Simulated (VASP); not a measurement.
# Pd (Fm-3m) in VASP: a series of runs

The runs below take Pd through relaxation of cell and atoms, single point, with PBE.

Everything below comes from runs of VASP 6.6.1. Logs are shortened: lines on timing, memory, paths and dates and some standing lists are left out, and cuts for length are marked.

**1. The cell of the first run**

The structure is cubic, space group Fm-3m (No. 225). The conventional cell has a = 3.917 Å, b = 3.917 Å, c = 3.917 Å, α = 90.00°, β = 90.00°, γ = 90.00°. Pd (site symmetry m-3m) has 12 Pd at 2.77 Å within 3.7 Å.

**2. Relaxation of cell and atoms, PBE**

INCAR reads:

```
PREC     = Accurate       # precision mode
ENCUT    = 500            # plane-wave cutoff, eV
EDIFF    = 1E-7           # SCF threshold, eV
ISMEAR   = 0              # smearing method
SIGMA    = 0.1            # smearing width, eV
LREAL    = F              # projectors in reciprocal space
LASPH    = T              # aspherical terms in the spheres
NELM     = 120            # most SCF steps
ALGO     = Normal         # electronic algorithm
ISIF     = 3              # what is computed and relaxed
LWAVE    = F              # write WAVECAR
LCHARG   = F              # write CHGCAR
GGA      = PE             # functional
IBRION   = 2              # ionic algorithm
NSW      = 100            # ionic steps
EDIFFG   = -0.002         # ionic threshold
GGA_COMPAT= F            
NELMIN   = 4
```

KPOINTS reads:

```
regular mesh
0
Gamma
  18 18 18
```

POSCAR reads:

```
Pd
1.0
    0.0000000000      1.9586507900      1.9586507900
    1.9586507900      0.0000000000      1.9586507900
    1.9586507900      1.9586507900      0.0000000000
Pd
1
Direct
    0.0000000000      0.0000000000      0.0000000000
```

Potentials or basis: VASP PAW PBE potentials, release 64 (Pd).

Run with:

```sh
$ cat potpaw_PBE.64/Pd/POTCAR > POTCAR
$ mpirun -np 1 vasp_std > vasp.out
```

OUTCAR:

```text
PREC = Accurate
   ENCUT = 500
   EDIFF = 1E-7
   ISMEAR = 0
   LREAL = F
   LASPH = T
   NELM = 120
   ISIF = 3
   GGA = PE
   IBRION = 2
   NSW = 100
   EDIFFG = -0.002
   NELMIN = 4

 ion  position               nearest neighbor table
   1  0.000  0.000  0.000-

  LATTYP: Found a face centered cubic cell.
 ALAT       =     3.9173015800

  Lattice vectors:

 A1 = (   0.0000000000,   1.9586507900,   1.9586507900)
 A2 = (   1.9586507900,   0.0000000000,   1.9586507900)
 A3 = (   1.9586507900,   1.9586507900,   0.0000000000)

Analysis of symmetry for initial positions (statically):
=====================================================================
 Subroutine PRICEL returns:
 Original cell was already a primitive cell.

 Routine SETGRP: Setting up the symmetry group for a
 face centered cubic supercell.

 Subroutine GETGRP returns: Found 48 space group operations
 (whereof 48 operations were pure point group operations)
 out of a pool of 48 trial point group operations.

The static configuration has the point symmetry O_h .

Analysis of symmetry for dynamics (positions and initial velocities):
=====================================================================
 Subroutine PRICEL returns:
 Original cell was already a primitive cell.

 Routine SETGRP: Setting up the symmetry group for a
 face centered cubic supercell.

 Subroutine GETGRP returns: Found 48 space group operations
 (whereof 48 operations were pure point group operations)
 out of a pool of 48 trial point group operations.

The dynamic configuration has the point symmetry O_h .

 Subroutine INISYM returns: Found 48 space group operations
 (whereof 48 operations are pure point group operations),
 and found     1 'primitive' translations

----------------------------------------------------------------------------------------

                                     Primitive cell

  volume of cell :      15.0280

  direct lattice vectors                    reciprocal lattice vectors
     0.000000000  1.958650790  1.958650790    -0.255277767  0.255277767  0.255277767
     1.958650790  0.000000000  1.958650790     0.255277767 -0.255277767  0.255277767
     1.958650790  1.958650790  0.000000000     0.255277767  0.255277767 -0.255277767

  length of vectors
     2.769950511  2.769950511  2.769950511     0.442154062  0.442154062  0.442154062

  position of ions in fractional coordinates (direct lattice)
     0.000000000  0.000000000  0.000000000

  ion indices of the primitive-cell ions
   primitive index   ion index
                 1           1

----------------------------------------------------------------------------------------

 KPOINTS: regular mesh

Automatic generation of k-mesh.
 Grid dimensions read from file:
 generate k-points for:   18   18   18

 Generating k-lattice:

  Cartesian coordinates                     Fractional coordinates (reciprocal lattice)
    -0.014182098  0.014182098  0.014182098     0.055555556  0.000000000  0.000000000
     0.014182098 -0.014182098  0.014182098     0.000000000  0.055555556  0.000000000
     0.014182098  0.014182098 -0.014182098     0.000000000  0.000000000  0.055555556

  Length of vectors
     0.024564115  0.024564115  0.024564115

  Shift w.r.t. Gamma in fractional coordinates (k-lattice)
     0.000000000  0.000000000  0.000000000

 Subroutine IBZKPT returns following result:
 ===========================================

 Found    195 irreducible k-points:

 Following reciprocal coordinates:
            Coordinates               Weight
  0.000000  0.000000  0.000000      1.000000
  0.055556  0.000000  0.000000      8.000000
  0.111111  0.000000  0.000000      8.000000
  0.166667  0.000000  0.000000      8.000000
  0.222222  0.000000  0.000000      8.000000
  0.277778  0.000000  0.000000      8.000000
[... 16 lines left out ...]
 -0.277778  0.055556  0.000000     24.000000
 -0.222222  0.055556  0.000000     24.000000
 [... further k-points ...]
   k-points           NKPTS =    195   k-points in BZ     NKDIM =    195   number of bands    NBANDS=      9
   number of dos      NEDOS =    301   number of ions     NIONS =      1
   total plane-waves  NPLWV =   8000
   dimension x,y,z NGX =    20 NGY =   20 NGZ =   20
   dimension x,y,z NGXF=    40 NGYF=   40 NGZF=   40
   ions per type =               1
   NGX,Y,Z   is equivalent  to a cutoff of  12.00, 12.00, 12.00 a.u.
   NGXF,Y,Z  is equivalent  to a cutoff of  24.01, 24.01, 24.01 a.u.
 SYSTEM =  unknown system
   PREC   = accura    normal or accurate (medium, high low for compatibility)
   ISTART =      0    job   : 0-new  1-cont  2-samecut
   ICHARG =      2    charge: 1-file 2-atom 10-const
   ISPIN  =      1    spin polarized calculation?
   LNONCOLLINEAR =      F non collinear calculations
   LSORBIT =      F    spin-orbit coupling
   LASPH  =      T    aspherical Exc in radial PAW
   ENCUT  =  500.0 eV  36.75 Ry    6.06 a.u.   5.05  5.05  5.05*2*pi/ulx,y,z
   NELM   =    120;   NELMIN=  4; NELMDL= -5     # of ELM steps
   EDIFF  = 0.1E-06   stopping-criterion for ELM
   LREAL  =      F    real-space projection
   EDIFFG = -.2E-02   stopping-criterion for IOM
   NSW    =    100    number of steps for IOM
   IBRION =      2    ionic relax: 0-MD 1-quasi-New 2-CG
   NFREE  =      1    steps in history (QN), initial steepest desc. (CG)
   ISIF   =      3    stress and relaxation
   ISYM   =      2    0-nonsym 1-usesym 2-fastsym
   POTIM  = 0.5000    time-step for ionic-motion
   TEBEG  =    0.0;   TEEND  =   0.0 temperature during run
   PSTRESS=    0.0 pullay stress
   NELECT =      10.0000    total number of electrons
   NUPDOWN=      -1.0000    fix difference up-down
   EMIN   =  10.00;   EMAX   =-10.00  energy-range for DOS
   EFERMI =   0.00;   METHOD = LEGACY
   ISMEAR =     0;   SIGMA  =   0.10  broadening in eV -4-tet -1-fermi 0-gaus
   EFERMI_NEDOS =   21; number of points for ismear=-14 and -15
   IALGO  =     38    algorithm
   IMIX   =      4    mixing-type and parameters
     AMIX     =   0.40;   BMIX     =  1.00
     AMIX_MAG =   1.60;   BMIX_MAG =  1.00
  volume/ion in A,a.u.               =      15.03       101.41
  Fermi-wavevector in a.u.,A,eV,Ry     =   1.429249  2.700889 27.793328  2.042752
  Thomas-Fermi vector in A             =   2.549223
   LORBIT       =      0    0 simple, 1 ext, 2 COOP (PROOUT), +10 PAW based schemes
   GGA     = PE    functional components
   LHFCALC =     F    Hartree Fock is set to
   AEXX    =    0.0000 exact exchange contribution
   IVDW    =     0    specifies the selected vdW correction
   LEPSILON=     F    determine dielectric tensor
   LRPA    =     F    only Hartree local field effects (RPA)
 conjugate gradient relaxation of ions
 non-spin polarized calculation
 Gauss-broadening in eV      SIGMA  =   0.10
  energy-cutoff  :      500.00
  volume of cell :       15.03
 maximum number of plane-waves:       392
   NGX = 11   NGY = 11   NGZ = 11

--------------------------------------- Ionic step        1  -------------------------------------------

 number of electron      10.0000000 magnetization

 number of electron       9.9999995 magnetization

 Free energy of the ion-electron system (eV)
  ---------------------------------------------------
  ext. energy  EPLUGINS =         0.00000000
  ---------------------------------------------------
  free energy    TOTEN  =        -5.22332632 eV

  energy without entropy =       -5.21138410  energy(sigma->0) =       -5.21735521

------------------------ aborting loop because EDIFF is reached ----------------------------------------

  FORCE on cell =-STRESS in cart. coord.  units (eV):
  Direction    XX          YY          ZZ          XY          YZ          ZX
  --------------------------------------------------------------------------------------
  -------------------------------------------------------------------------------------
  Total        0.2911950      0.2911950      0.2911950      0.0000000     -0.0000000     -0.0000000
  in kB       31.0451248     31.0451248     31.0451248      0.0000000     -0.0000000     -0.0000000
  external PRESSURE =      31.0451248 kB  Pullay stress =       0.0000000 kB
[... 55 lines left out ...]
  energy  without entropy=       -5.2086767222  energy(sigma->0) =       -5.21496933

--------------------------------------- Ionic step        3  -------------------------------------------

 number of electron       9.9999995 magnetization

 Free energy of the ion-electron system (eV)
  ---------------------------------------------------
  ext. energy  EPLUGINS =         0.00000000
  ---------------------------------------------------
  free energy    TOTEN  =        -5.22584905 eV

  energy without entropy =       -5.21363936  energy(sigma->0) =       -5.21974420

 E-fermi :   9.1759     XC(G=0): -12.9593

 val. band max:        9.1745572192   @ k =  -0.4444   0.3889   0.1111
 cond. band min:       9.1819523152   @ k =  -0.3889   0.3889   0.0556
 fundamental gap:      0.0073950960
 Fermi energy:         9.1758885524

 k-point     1 :       0.0000    0.0000    0.0000
  band No.  band energies     occupation
      1       2.3199      2.00000
      2       6.5025      2.00000
      3       6.5025      2.00000
      4       6.5025      2.00000
      5       8.0199      2.00000
      6       8.0199      2.00000
      7      26.3501      0.00000
      8      30.9212      0.00000
      9      30.9212      0.00000
[... 265 lines left out ...]
 k-point    24 :      -0.2222    0.0556    0.0000
  band No.  band energies     occupation
      1       3.9927      2.00000
      2       6.2970      2.00000
      3       6.8114      2.00000
      4       6.8427      2.00000
      5       7.9114      2.00000
      6       8.4062      2.00000
      7      23.8078      0.00000
      8      27.2914      0.00000
      9      30.9546      0.00000

 [... further k-points ...]
[... 5 lines left out ...]
  --------------------------------------------------------------------------------------
  -------------------------------------------------------------------------------------
  Total        0.0000958      0.0000958      0.0000958     -0.0000000      0.0000000     -0.0000000
  in kB        0.0100354      0.0100354      0.0100354     -0.0000000      0.0000000     -0.0000000
  external PRESSURE =       0.0100354 kB  Pullay stress =       0.0000000 kB
[... 16 lines left out ...]
  FREE ENERGIE OF THE ION-ELECTRON SYSTEM (eV)
  ---------------------------------------------------
  free  energy   TOTEN  =        -5.2258490460 eV

  energy  without entropy=       -5.2136393622  energy(sigma->0) =       -5.21974420

 reached required accuracy - stopping structural energy minimisation
```

Run time: 58 s. Hardware: 1 thread of Intel Xeon 8481C, shared host; peak memory 0.15 GiB.

What came out:

```yaml
Free_energy: -5.2258 eV
Relaxed_volume: 15.30 Å³/atom
Relaxed_cell: a = 2.786 Å, b = 2.786 Å, c = 2.786 Å, α = 60.00°, β = 60.00°, γ = 60.00°
Space_group_after_relaxing_to_0.1_Å: Fm-3m (No. 225)
Energy_gained_by_relaxing: 2.5 meV/atom
Ionic_steps: 3
Pressure_after_relaxing: 0.0 GPa
Band_gap_on_the_k_mesh: zero (bands 5 and 6 overlap by 1.49 eV)
```

The path:
| step | energy change (eV) | largest force (eV/Å) | pressure (GPa) | volume (Å³) |
| --- | --- | --- | --- | --- |
| 1 | 0.0000 | 0.0000 | 3.10 | 15.03 |
| 2 | 0.0021 | 0.0000 | -3.81 | 15.67 |
| 3 | -0.0025 | 0.0000 | 0.00 | 15.30 |

Final structure:
```
Pd
1.0
     0.00000    1.97022    1.97022
     1.97022    0.00000    1.97022
     1.97022    1.97022    0.00000
Pd
1
Direct
  0.00000 0.00000 0.00000
```

**3. Single point, PBE**

This run uses another cell than the first one, of 15.31 Å³/atom.

INCAR reads:

```
PREC     = Accurate       # precision mode
ENCUT    = 500            # plane-wave cutoff, eV
EDIFF    = 1E-6           # SCF threshold, eV
ISMEAR   = 0              # smearing method
SIGMA    = 0.1            # smearing width, eV
LREAL    = F              # projectors in reciprocal space
LASPH    = T              # aspherical terms in the spheres
NELM     = 120            # most SCF steps
ALGO     = Normal         # electronic algorithm
ISIF     = 2              # what is computed and relaxed
LWAVE    = F              # write WAVECAR
LCHARG   = T              # write CHGCAR
GGA      = PE             # functional
LELF     = T              # ELF
LVHAR    = T            
NBANDS   = 11             # bands
GGA_COMPAT= F
```

KPOINTS is that of step 2.

POSCAR reads:

```
Pd
1.0
    0.0000000000      1.9710372359      1.9710372359
    1.9710372359      0.0000000000      1.9710372359
    1.9710372359      1.9710372359      0.0000000000
Pd
1
Direct
    0.0000000000      0.0000000000      0.0000000000
```

Potentials or basis: VASP PAW PBE potentials, release 64 (Pd).

Run with:

```sh
$ cat potpaw_PBE.64/Pd/POTCAR > POTCAR
$ mpirun -np 1 vasp_std > vasp.out
```

Run time: 20 s. Hardware: 1 thread of Intel Xeon 8481C, shared host; peak memory 0.15 GiB.

It converged, with:

* Free energy: -5.2259 eV
* Pressure: -0.2 GPa
* Band gap on the k mesh: zero (bands 5 and 6 overlap by 1.48 eV)

Levels at points of the mesh, in eV from the Fermi level:
```
           k point  band 2  band 3  band 4  band 5  band 6  band 7  band 8  band 9
(0.00, 0.00, 0.00)   -2.67   -2.67   -2.67   -1.15   -1.15   17.17   21.74   21.74
(0.50, 0.00, 0.00)   -2.71   -2.71   -0.02   -0.02    1.10    7.03   16.52   20.74
(0.50, 0.50, 0.00)   -4.80   -0.05    0.27    0.27    3.36   10.39   13.01   13.01
```
